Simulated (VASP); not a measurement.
## KCl: relaxation of cell and atoms with PBE

KCl:

```
CELL_PARAMETERS angstrom
0.00000 3.29449 3.29449
3.29449 0.00000 3.29449
3.29449 3.29449 0.00000
ATOMIC_POSITIONS crystal
K 0.00000 0.00000 0.00000
Cl 0.50000 0.50000 0.50000
```

```
Program                : VASP 6.6.1
Task                   : relaxation of cell and atoms
Functional             : PBE
Potentials or basis    : VASP PAW PBE potentials, release 64 (K_sv, Cl)
Cutoff                 : 500 eV
k mesh                 : 6 × 6 × 6
Occupations            : gaussian, width 0.02 eV
Spin                   : no spin polarisation
Dipole correction      : no
Further INCAR settings : ALGO = Normal; EDIFF = 1e-07; IBRION = 2; EDIFFG = -0.01; NSW = 80; ISIF = 3
```

```yaml
Relaxed_volume: 32.51 Å³/atom
Relaxed_cell: a = 4.514 Å, b = 4.514 Å, c = 4.514 Å, α = 60.00°, β = 60.00°, γ = 60.00°
Space_group_after_relaxing_to_0.05_Å: Fm-3m (No. 225)
Energy_gained_by_relaxing: 13.8 meV/atom
Ionic_steps: 4
Pressure_after_relaxing: 0.0 GPa
Band_gap_on_the_k_mesh: 5.04 eV, direct
```

Step by step:
| step | energy change (eV) | largest force (eV/Å) | pressure (GPa) | volume (Å³) |
| --- | --- | --- | --- | --- |
| 1 | 0.0000 | 0.0000 | -1.25 | 71.51 |
| 2 | -0.0183 | 0.0000 | -0.79 | 68.67 |
| 3 | -0.0275 | 0.0000 | -0.10 | 65.45 |
| 4 | -0.0276 | 0.0000 | 0.01 | 65.02 |

Final structure:
```xyz
2
Lattice="0.0000 3.1916 3.1916 3.1916 0.0000 3.1916 3.1916 3.1916 0.0000" Properties=species:S:1:pos:R:3 pbc="T T T"
K     3.1916    3.1916    6.3832
Cl    3.1916    3.1916    3.1916
```

Levels at points of the mesh, in eV from the valence-band top:
```csv
k point,band 6,band 7,band 8,band 9,band 10,band 11
"(0.00, 0.00, 0.00)",0.00,0.00,0.00,5.04,8.35,8.35
"(0.50, 0.00, 0.00)",-0.98,-0.29,-0.29,7.47,8.43,10.38
"(0.50, 0.50, 0.00)",-0.63,-0.21,-0.21,6.56,8.15,9.82
```

Run time: 46 s on 1 thread of Intel(R) Xeon(R) Platinum 8488C (Sapphire Rapids) (shared host), peak memory 0.22 GiB.

Expect the measured gap to be larger: semilocal functionals such as PBE lack the derivative discontinuity.
